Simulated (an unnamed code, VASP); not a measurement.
# Ta2C in VASP and in the unnamed code

File INCAR:

```
SYSTEM = Ta2C
ALGO     = Normal         ! electronic algorithm
EDIFF    = 1E-7           ! SCF threshold, eV
ENCUT    = 520            ! plane-wave cutoff, eV
GGA      = PS             ! functional
ISIF     = 2              ! what is computed and relaxed
ISMEAR   = 0              ! smearing method
LASPH    = .True.         ! aspherical terms in the spheres
LCHARG   = .False.        ! write CHGCAR
LREAL    = .False.        ! projectors in reciprocal space
LWAVE    = .False.        ! write WAVECAR
NBANDS   = 20             ! bands
NELM     = 80             ! most SCF steps
PREC     = Accurate       ! precision mode
SIGMA    = 0.15           ! smearing width, eV
```

Contents of KPOINTS:

```
k-points
0
Gamma
  18 18 12
  0 0 0
```

POSCAR

```
Ta2C
1.0
    3.1377073514      0.0000000000      0.0000000000
   -1.5688536757      2.7173342760      0.0000000000
    0.0000000000      0.0000000000      4.7889606910
Ta C
2 1
Direct
    0.3333333333      0.6666666667      0.2528761935
    0.6666666667      0.3333333333      0.7471238065
    0.0000000000      0.0000000000      0.0000000000
```

Input for the unnamed code:

```yaml
crystal:
  lattice:
    - [3.1377073514, 0.0, 0.0]
    - [-1.5688536757, 2.717334276, 0.0]
    - [0.0, 0.0, 4.788960691]
  atoms:
    - { symbol: Ta, position: [0.3333333333, 0.6666666667, 0.2528761935] }
    - { symbol: Ta, position: [0.6666666667, 0.3333333333, 0.7471238065] }
    - { symbol: C, position: [0.0, 0.0, 0.0] }
basis:
  ecutwfc: 420
kpoints:
  mp_grid: { grid: [18, 18, 12] }
hamiltonian:
  xc: pbesol
scf:
  occupations: { method: gaussian, width: 0.15 }
output:
  forces: true
  stress: true
  eigenvalues: true
  write_density: true
  write_potential: true
  elf: true
  volumetric_format: npy
```

Alike in both runs: task single point; functional PBEsol; k mesh 18 × 18 × 12; occupations gaussian, width 0.15 eV; no spin polarisation.

|  | VASP | unnamed code |
| --- | --- | --- |
| version | VASP 6.6.1 | unnamed code |
| potentials or method | VASP PAW PBE potentials, release 64 (Ta_pv, C) | scalar-relativistic, plane waves, PAW |
| plane-wave cutoff (eV) | 520 | 420 |
| valence electrons in the cell | 26 | 30 |

```tsv
	VASP	unnamed code	unnamed code less VASP
gap on the k mesh at the Fermi level (eV)	none	none	-
pressure (GPa)	1.0	0.5	-0.52
traceless stress, the component that is largest in VASP (GPa)	9.99	10.04	+0.051
rms of the force components (eV/Å)	0.051	0.029	-0.0223
```

VASP's potentials were made for PBE, not for PBEsol. Atom by atom the forces differ by 0.022 eV/Å (rms over components). A gap of «none» marks a metal or a gap that the smearing closes. VASP's potentials hold 26 valence electrons a cell and the unnamed code's 30, so a difference there can come from the potentials and not from the codes.

Spin-orbit coupling is off throughout.

How long it took:

|  | VASP | unnamed code |
| --- | --- | --- |
| wall time | not given | 12 s |
| run on | 1 core | 1 thread |
| processor | Intel Xeon Platinum 8259CL (Skylake/Cascade Lake) | Intel Xeon Platinum 8488C (Sapphire Rapids) |
| launch command | `mpirun -np 1 vasp_std > vasp.out` | `dft run input.yaml --threads 1 --pin off --max-ram 2560MiB --backend cpu --events-out ev --progress --plain --runs-dir out` |

Each run was timed once on a host shared with other jobs, which can slow it. A time includes anything else that the run computed. The unnamed code was a development build.
